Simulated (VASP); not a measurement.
BaHfO3, 5 atoms in the cell. Symmetry: P4mm, No. 99, tetragonal system. Conventional cell: a = 4.482 Å, b = 4.482 Å, c = 4.170 Å, α = 90.00°, β = 90.00°, γ = 90.00°. Ba (site symmetry 4mm) has 12 O at 3.05 to 3.17 Å and 8 Hf at 3.79 to 3.80 Å within 4.0 Å. Hf (site symmetry 4mm) has 6 O at 2.08 to 2.24 Å within 2.8 Å. O (site symmetry 2mm) has 2 Hf at 2.24 Å and 4 Ba at 3.05 to 3.07 Å and 8 O at 3.06 to 3.17 Å within 3.2 Å. Within 2.8 Å of O (site symmetry 4mm) lie 2 Hf at 2.08 to 2.09 Å.  This cell differs from its parent crystal: strain +0.0750 x Voigt [1, 1, 0, 0, 0, 0].

```yaml
Program: VASP 6.6.1
Task: single point
Functional: LDA
Potentials_or_basis: VASP PAW LDA potentials, release 64 (Ba_sv, Hf_pv, O)
Cutoff: 520 eV
k_mesh: 6 × 6 × 6
Occupations: gaussian, width 0.05 eV
Spin: no spin polarisation
Dipole_correction: no
Further_INCAR_settings: ALGO = Normal; EDIFF = 1e-06; NBANDS = 27
```

Potentials or basis: VASP PAW LDA potentials, release 64 (Ba_sv, Hf_pv, O).

The run is started by

```sh
$ cat potpaw_LDA.64/Ba_sv/POTCAR potpaw_LDA.64/Hf_pv/POTCAR potpaw_LDA.64/O/POTCAR > POTCAR
$ mpirun -np 1 vasp_std > vasp.out
```

Hardware: 1 thread of Intel(R) Xeon(R) Platinum 8488C (Sapphire Rapids), with other jobs on the host.

Problem. Estimate the wall time of this run.

Solution. It took 40 s on 1 thread of Intel(R) Xeon(R) Platinum 8488C (Sapphire Rapids), on a shared host, peak memory 0.22 GiB. Counts: scf iterations 14, k points 40.
